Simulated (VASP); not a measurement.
**Sc3Te: single point with PBE**

Crystal: Sc3Te.

```xyz
8
Lattice="5.7189 0.0000 0.0000 0.0000 5.7189 0.0000 0.0000 0.0000 5.7189" Properties=species:S:1:pos:R:3 pbc="T T T"
Sc    1.4297    0.0000    2.8594
Sc    2.8594    4.2891    0.0000
Sc    4.2891    0.0000    2.8594
Sc    2.8594    1.4297    0.0000
Sc    0.0000    2.8594    4.2891
Sc    0.0000    2.8594    1.4297
Te    0.0000    0.0000    0.0000
Te    2.8594    2.8594    2.8594
```

- Program: VASP 6.6.1
- Task: single point
- Functional: PBE
- Potentials or basis: VASP PAW PBE potentials, release 64 (Sc_sv, Te)
- Cutoff: 500 eV
- k mesh: 3 × 3 × 3
- Occupations: gaussian, width 0.025 eV
- Spin: no spin polarisation

* Pressure: -0.6 GPa
* Band gap on the k mesh: zero (bands 39 and 40 overlap by 0.36 eV)

Levels at points of the mesh, in eV from the Fermi level:
```csv
k point,band 36,band 37,band 38,band 39,band 40,band 41,band 42,band 43
"(0.00, 0.00, 0.00)",-0.91,-0.91,-0.91,-0.02,-0.02,-0.02,0.03,0.25
```

It took 82 s on 1 thread of Intel(R) Xeon(R) Processor (Emerald Rapids), with other jobs on the host, peak memory 0.25 GiB.

Caveat: the k points lie up to 0.37 Å⁻¹ apart; spin-orbit coupling is left out, which moves the levels of the heavy elements.
